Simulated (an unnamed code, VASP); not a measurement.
# ZnSe in VASP and in the unnamed code

The input POSCAR:

```
ZnSe
1.0
    3.3251530459      0.0000000000      0.0000000000
    0.0000000000      3.3251530459      0.0000000000
    0.0000000000      0.0000000000      3.3251530459
Zn Se
1 1
Direct
    0.0000000000      0.0000000000      0.0000000000
    0.5000000000      0.5000000000      0.5000000000
```

Contents of INCAR.step1:

```
ALGO     = Normal         # electronic algorithm
EDIFF    = 1E-5           # SCF threshold, eV
ENCUT    = 400            # plane-wave cutoff, eV
GGA      = PE             # functional
GGA_COMPAT= False        
ISIF     = 2              # what is computed and relaxed
ISMEAR   = -1             # smearing method
LASPH    = True           # aspherical terms in the spheres
LCHARG   = False          # write CHGCAR
LREAL    = False          # projectors in reciprocal space
LWAVE    = True           # write WAVECAR
NBANDS   = 16             # bands
NELM     = 120            # most SCF steps
PREC     = Accurate       # precision mode
SIGMA    = 0.02           # smearing width, eV
```

File INCAR.step2:

```
ALGO     = Normal         # electronic algorithm
EDIFF    = 1E-6           # SCF threshold, eV
ENCUT    = 400            # plane-wave cutoff, eV
GGA      = PE             # functional
GGA_COMPAT= False        
HFSCREEN = 0.2079         # screening, 1/A
ISIF     = 2              # what is computed and relaxed
ISMEAR   = -1             # smearing method
ISTART   = 1            
LASPH    = True           # aspherical terms in the spheres
LCHARG   = False          # write CHGCAR
LHFCALC  = True           # exact exchange
LREAL    = False          # projectors in reciprocal space
LWAVE    = False          # write WAVECAR
NBANDS   = 16             # bands
NELM     = 120            # most SCF steps
PREC     = Accurate       # precision mode
PRECFOCK = Normal       
SIGMA    = 0.02           # smearing width, eV
```

Contents of KPOINTS:

```
k-points
0
Gamma
  4 4 4
```

Input for the unnamed code:

```yaml
crystal:
  lattice:
    - [3.3251530459, 0.0, 0.0]
    - [0.0, 3.3251530459, 0.0]
    - [0.0, 0.0, 3.3251530459]
  atoms:
    - { symbol: Zn, position: [0.0, 0.0, 0.0] }
    - { symbol: Se, position: [0.5, 0.5, 0.5] }
kpoints:
  mp_grid: { grid: [4, 4, 4] }
hamiltonian:
  xc: hse06
scf:
  occupations: { method: fermi_dirac, width: 0.02 }
  n_extra_bands: 4
  exx: { singularity: none }
output:
  forces: true
  stress: true
  eigenvalues: true
```

Alike in both runs: task single point; functional HSE06; k mesh 4 × 4 × 4; occupations fermi-dirac, width 0.02 eV; no spin polarisation.

|  | VASP | unnamed code |
| --- | --- | --- |
| version | VASP 6.6.1 | unnamed code |
| potentials or method | VASP PAW PBE potentials, release 64 (Zn, Se) | plane waves |
| plane-wave cutoff (eV) | 400 | 420 |
| valence electrons in the cell | 18 | 28 |

|  | VASP | unnamed code | unnamed code less VASP |
| --- | --- | --- | --- |
| pressure (GPa) | 1.3 | 1.6 | +0.34 |

With one functional, cell and mesh, what is left measures potentials, basis and numerics. VASP's potentials hold 18 valence electrons a cell and the unnamed code's 28, so a difference there can come from the potentials and not from the codes. The unnamed code's warnings: filled band counts differ across k points, stress exchange threshold loose, stress scf threshold loose.

The k mesh is coarse, so the values compare programs but aren't converged.

Cost of the runs:

- unnamed code: 14 s of wall time on 4 threads (processor not recorded), started by `dft run input.yaml --threads 4 --pin off --max-ram 3686MiB --backend cpu --events-out ev --progress --plain --runs-dir out`.

Each time is that of a single run on a shared host, so it is rough. A run may also have computed things that aren't shown. The unnamed code was a development build. These times show the scale of the cost.
